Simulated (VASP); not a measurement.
# AlN (F-43m) in VASP: further runs

AlN is run at these levels: LDA; tasks: elastic constants, vibrations by perturbation theory.

Everything below comes from runs of VASP 6.6.1. Logs are shortened: lines on timing, memory, paths and dates and some standing lists are left out, and cuts for length are marked.

### 1 The cell of the first run

It takes space group F-43m (No. 216, cubic). Conventional cell: a = 4.252 Å, b = 4.252 Å, c = 4.252 Å, α = 90.00°, β = 90.00°, γ = 90.00°. Al (site symmetry -43m) has 4 N at 1.84 Å within 2.4 Å. Within 2.4 Å of N (site symmetry -43m) lie 4 Al at 1.84 Å.

### 2 Elastic constants, LDA

File INCAR:

```
SYSTEM = AlN
PREC     = Accurate       ! precision mode
ENCUT    = 600            ! plane-wave cutoff, eV
EDIFF    = 1E-8           ! SCF threshold, eV
ISMEAR   = 0              ! smearing method
SIGMA    = 0.01           ! smearing width, eV
LREAL    = .False.        ! projectors in reciprocal space
LASPH    = .True.         ! aspherical terms in the spheres
NELM     = 60             ! most SCF steps
ALGO     = Normal         ! electronic algorithm
ISIF     = 3              ! what is computed and relaxed
LWAVE    = .False.        ! write WAVECAR
LCHARG   = .True.         ! write CHGCAR
GGA      = CA             ! functional
IBRION   = 6              ! ionic algorithm
NFREE    = 2            
POTIM    = 0.015          ! step
NSW      = 1              ! ionic steps
```

File KPOINTS:

```
regular mesh
0
Gamma
  10 10 10
  0 0 0
```

File POSCAR:

```
AlN
1.0
    0.0000000000      2.1258778874      2.1258778874
    2.1258778874      0.0000000000      2.1258778874
    2.1258778874      2.1258778874      0.0000000000
Al N
1 1
Direct
    0.0000000000      0.0000000000      0.0000000000
    0.7500000000      0.7500000000      0.7500000000
```

Potentials or basis: VASP PAW LDA potentials, release 64 (Al, N).

Started as:

```sh
> cat potpaw_LDA.64/Al/POTCAR potpaw_LDA.64/N/POTCAR > POTCAR
> mpirun -np 1 vasp_std > vasp.out
```

OUTCAR:

```text
SYSTEM = AlN
   PREC = Accurate
   ENCUT = 600
   EDIFF = 1E-8
   ISMEAR = 0
   LREAL = .False.
   LASPH = .True.
   NELM = 60
   ISIF = 3
   GGA = CA
   IBRION = 6
   NFREE = 2
   POTIM = 0.015
   NSW = 1

 ion  position               nearest neighbor table
   1  0.000  0.000  0.000-   2 1.84   2 1.84   2 1.84   2 1.84
   2  0.750  0.750  0.750-   1 1.84   1 1.84   1 1.84   1 1.84

  LATTYP: Found a face centered cubic cell.
 ALAT       =     4.2517557748

  Lattice vectors:

 A1 = (   0.0000000000,   2.1258778874,   2.1258778874)
 A2 = (   2.1258778874,   0.0000000000,   2.1258778874)
 A3 = (   2.1258778874,   2.1258778874,   0.0000000000)

Analysis of symmetry for initial positions (statically):
=====================================================================
 Subroutine PRICEL returns:
 Original cell was already a primitive cell.

 Routine SETGRP: Setting up the symmetry group for a
 face centered cubic supercell.

 Subroutine GETGRP returns: Found 24 space group operations
 (whereof 24 operations were pure point group operations)
 out of a pool of 48 trial point group operations.

The static configuration has the point symmetry T_d .

Analysis of symmetry for dynamics (positions and initial velocities):
=====================================================================
 Subroutine PRICEL returns:
 Original cell was already a primitive cell.

 Routine SETGRP: Setting up the symmetry group for a
 face centered cubic supercell.

 Subroutine GETGRP returns: Found 24 space group operations
 (whereof 24 operations were pure point group operations)
 out of a pool of 48 trial point group operations.

The dynamic configuration has the point symmetry T_d .

 Subroutine INISYM returns: Found 24 space group operations
 (whereof 24 operations are pure point group operations),
 and found     1 'primitive' translations

----------------------------------------------------------------------------------------

                                     Primitive cell

  volume of cell :      19.2152

  direct lattice vectors                    reciprocal lattice vectors
     0.000000000  2.125877887  2.125877887    -0.235196952  0.235196952  0.235196952
     2.125877887  0.000000000  2.125877887     0.235196952 -0.235196952  0.235196952
     2.125877887  2.125877887  0.000000000     0.235196952  0.235196952 -0.235196952

  length of vectors
     3.006445340  3.006445340  3.006445340     0.407373071  0.407373071  0.407373071

  position of ions in fractional coordinates (direct lattice)
     0.000000000  0.000000000  0.000000000
     0.750000000  0.750000000  0.750000000

  ion indices of the primitive-cell ions
   primitive index   ion index
                 1           1
                 2           2

----------------------------------------------------------------------------------------

 KPOINTS: regular mesh

Automatic generation of k-mesh.
 Grid dimensions read from file:
 generate k-points for:   10   10   10

 Generating k-lattice:

  Cartesian coordinates                     Fractional coordinates (reciprocal lattice)
[... 101 lines left out ...]
 number of electron       7.9999999 magnetization

 Free energy of the ion-electron system (eV)
  ---------------------------------------------------
  ext. energy  EPLUGINS =         0.00000000
  ---------------------------------------------------
  free energy    TOTEN  =       -16.31354932 eV

  energy without entropy =      -16.31354932  energy(sigma->0) =      -16.31354932

------------------------ aborting loop because EDIFF is reached ----------------------------------------

  FORCE on cell =-STRESS in cart. coord.  units (eV):
  Direction    XX          YY          ZZ          XY          YZ          ZX
  --------------------------------------------------------------------------------------
  -------------------------------------------------------------------------------------
  Total        1.8982143      1.8982143      1.8982143      0.0000000      0.0000000     -0.0000000
  in kB      158.2744761    158.2744761    158.2744761      0.0000000      0.0000000     -0.0000000
  external PRESSURE =     158.2744761 kB  Pullay stress =       0.0000000 kB
[... 89 lines left out ...]
  FREE ENERGIE OF THE ION-ELECTRON SYSTEM (eV)
  ---------------------------------------------------
  free  energy   TOTEN  =       -16.2803023779 eV

  energy  without entropy=      -16.2803023779  energy(sigma->0) =      -16.28030238

[... ionic steps 4 to 14 ...]

--------------------------------------- Ionic step       15  -------------------------------------------

 number of electron       7.9999999 magnetization

------------------------ aborting loop because EDIFF is reached ----------------------------------------
[... 67 lines left out ...]
--------------------------------------- Ionic step       17  -------------------------------------------

 number of electron       7.9999999 magnetization

 Free energy of the ion-electron system (eV)
  ---------------------------------------------------
  ext. energy  EPLUGINS =         0.00000000
  ---------------------------------------------------
  free energy    TOTEN  =       -16.31149923 eV

  energy without entropy =      -16.31149923  energy(sigma->0) =      -16.31149923

 E-fermi :   6.6437     XC(G=0): -11.6235

 val. band max:        6.5394622694   @ k =   0.0000   0.0000   0.0000
 cond. band min:       9.7536334558   @ k =   0.5000   0.5000   0.0000
 fundamental gap:      3.2141711864
 Fermi energy:         6.6437399399

 k-point     1 :       0.0000    0.0000    0.0000
  band No.  band energies     occupation
      1      -8.8111      2.00000
      2       6.4583      2.00000
      3       6.4992      2.00000
      4       6.5395      2.00000
      5      11.4744      0.00000
      6      19.6425      0.00000
      7      19.6467      0.00000
      8      19.6498      0.00000
[... 243 lines left out ...]
 k-point    24 :       0.4000    0.3000    0.0000
  band No.  band energies     occupation
      1      -6.5141      2.00000
      2       2.1718      2.00000
      3       4.6798      2.00000
      4       5.0141      2.00000
      5      11.4982      0.00000
      6      16.3594      0.00000
      7      19.6202      0.00000
      8      21.7556      0.00000

 [... further k-points ...]
[... 5 lines left out ...]
  --------------------------------------------------------------------------------------
  -------------------------------------------------------------------------------------
  Total        1.8978186      1.9054026      1.9054026      0.0000000     -0.2024606      0.0000000
  in kB      158.2414789    158.8738425    158.8738425      0.0000000    -16.8813067      0.0000000
  external PRESSURE =     158.6630547 kB  Pullay stress =       0.0000000 kB
[... 17 lines left out ...]
  FREE ENERGIE OF THE ION-ELECTRON SYSTEM (eV)
  ---------------------------------------------------
  free  energy   TOTEN  =       -16.3114992318 eV

  energy  without entropy=      -16.3114992318  energy(sigma->0) =      -16.31149923

 INTERNAL STRAIN TENSORS FROM STRAINED CELLS
 ============================================

 INTERNAL STRAIN TENSOR FOR ION    1 for displacements in x,y,z  (eV/Angst):
          X           Y           Z          XY          YZ          ZX
  --------------------------------------------------------------------------------
  x     0.00000     0.00000    -0.00000     0.00000   -13.48541     0.00000
  y    -0.00000     0.00000    -0.00000    -0.00000     0.00000   -13.48502
  z     0.00000     0.00000     0.00000   -13.48428     0.00000     0.00000

 INTERNAL STRAIN TENSORS FROM DISPLACED ATOMS
 ============================================

 INTERNAL STRAIN TENSOR FOR ION    1 for displacements in x,y,z  (eV/Angst):
          X           Y           Z          XY          YZ          ZX
  --------------------------------------------------------------------------------
  x     0.00000     0.00000     0.00000     0.00000   -13.51287     0.00000
  y     0.00000     0.00000     0.00000     0.00000     0.00000   -13.51287
  z     0.00000     0.00000     0.00000   -13.51287     0.00000     0.00000

 INTERNAL STRAIN TENSOR FOR ION    2 for displacements in x,y,z  (eV/Angst):
          X           Y           Z          XY          YZ          ZX
  --------------------------------------------------------------------------------
  x    -0.00000     0.00000     0.00000     0.00000    13.49678     0.00000
  y     0.00000    -0.00000     0.00000     0.00000     0.00000    13.49678
  z     0.00000     0.00000    -0.00000    13.49678     0.00000     0.00000

 Eigenvectors and eigenvalues of the dynamical matrix
 ----------------------------------------------------

   1 f  =   21.978934 THz   138.097717 2PiTHz  733.138335 cm-1    90.897528 meV
             X         Y         Z           dx          dy          dz
      0.000000  0.000000  0.000000    -0.000000   -0.584589   -0.000000
      3.188817  3.188817  3.188817     0.000000    0.811330    0.000000
[... 21 lines left out ...]
   6 f/i=    0.002463 THz     0.015476 2PiTHz    0.082160 cm-1     0.010187 meV
             X         Y         Z           dx          dy          dz
      0.000000  0.000000  0.000000     0.057911   -0.187674   -0.787198
      3.188817  3.188817  3.188817     0.041727   -0.135225   -0.567201

--------------------------------------------------------------------------------------------------------

 ELASTIC MODULI CONTR FROM IONIC RELAXATION (kBar)
 Direction    XX          YY          ZZ          XY          YZ          ZX
 --------------------------------------------------------------------------------
 XX          -0.0000      0.0000      0.0000     -0.0000      0.0000     -0.0000
 YY           0.0000     -0.0000      0.0000     -0.0000     -0.0000      0.0000
 ZZ           0.0000      0.0000     -0.0000      0.0000     -0.0000     -0.0000
 XY          -0.0000     -0.0000      0.0000   -834.5945      0.0000      0.0000
 YZ           0.0000     -0.0000     -0.0000      0.0000   -834.5945      0.0000
 ZX          -0.0000      0.0000     -0.0000      0.0000      0.0000   -834.5945
 --------------------------------------------------------------------------------

 TOTAL ELASTIC MODULI (kBar)
 Direction    XX          YY          ZZ          XY          YZ          ZX
 --------------------------------------------------------------------------------
 XX        3367.5009   2136.6498   2136.6498     -0.0000      0.0000     -0.0000
 YY        2136.6498   3367.5009   2136.6498     -0.0000     -0.0000      0.0000
 ZZ        2136.6498   2136.6498   3367.5009      0.0000     -0.0000     -0.0000
 XY          -0.0000     -0.0000      0.0000   1984.8746     -0.0000      0.0000
 YZ           0.0000     -0.0000     -0.0000     -0.0000   1984.8746      0.0000
 ZX          -0.0000      0.0000     -0.0000      0.0000      0.0000   1984.8746
 --------------------------------------------------------------------------------
```

Wall time 84 s (1 thread of Intel Xeon 6975P-C (Granite Rapids), shared host); peak memory 0.23 GiB.

What came out:

```yaml
Elastic_constants_C11_C12_C44: 353, 229, 198 GPa
Voigt_bulk_modulus: 271 GPa
Highest_phonon_frequency_at_Γ_LO-TO_splitting_left_out: 733 cm⁻¹
```

Phonon frequencies in cm⁻¹ (negative: imaginary):
| q point | frequencies |
| --- | --- |
| (0.000, 0.000, 0.000) | 0 0 0 733 733 733 |

Elastic tensor in Voigt notation (GPa, in the Cartesian axes of the cell as first typed):
```
353 229 229   0   0   0
229 353 229   0   0   0
229 229 353   0   0   0
  0   0   0 198   0   0
  0   0   0   0 198   0
  0   0   0   0   0 198
```

Clamped-ion elastic tensor (GPa):
```
353 229 229   0   0   0
229 353 229   0   0   0
229 229 353   0   0   0
  0   0   0 282   0   0
  0   0   0   0 282   0
  0   0   0   0   0 282
```

On the elastic constants: the cell is under a pressure of 15.8 GPa, the mean of the first three numbers on the first "in kB" line of OUTCAR. By convention, VASP's IBRION = 6 tables give the curvature of the energy in logarithmic strain, while the moduli and stability follow from the slopes of stress against strain. In a stressed cell the two differ by the pressure in the nine constants of the upper-left block (C11, C12, …, C33). So 15.8 GPa was added to those nine, and the others, such as C44, are unchanged. That makes C11 353 GPa in place of 337, and the Voigt bulk modulus 271 GPa in place of 255. The table in the OUTCAR excerpt is as VASP printed it.

Caveat: the cell is under stress, which shifts elastic constants.

(Continued in part 2 of 2.)
